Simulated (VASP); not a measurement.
Here is a VASP 6.6.1 calculation.

File INCAR:

```
SYSTEM = Nb
PREC = Accurate
ENCUT = 500
EDIFF = 1E-6
ISMEAR = 0
SIGMA = 0.05
LREAL = .False.
LASPH = .True.
NELM = 120
ALGO = Normal
ISIF = 2
LWAVE = .False.
LCHARG = .True.
GGA = PE
LELF = .True.
LVHAR = .True.
NBANDS = 12
GGA_COMPAT = .False.
```

File KPOINTS:

```
regular mesh
0
Gamma
  8 8 8
  0 0 0
```

The input POSCAR:

```
Nb
1.0
    0.0000000000      2.1075906976      2.1075906976
    2.1075906976      0.0000000000      2.1075906976
    2.1075906976      2.1075906976      0.0000000000
Nb
1
Direct
    0.0000000000      0.0000000000      0.0000000000
```

Potentials or basis: VASP PAW PBE potentials, release 64 (Nb_sv).

The run is started by

```sh
$ cat potpaw_PBE.64/Nb_sv/POTCAR > POTCAR
$ mpirun -np 1 vasp_std > vasp.out
```

Problem. Estimate the pressure.

Solution. -0.3 GPa.

Problem. What does it give for the band gap on the k mesh?

Solution. Zero (an odd number of electrons rules out a gap without spin polarisation).

The PBE single point behind this needed 7.9 s of wall time on one MPI rank of Intel Xeon 8481C. The host was shared with other jobs, which can slow a run.
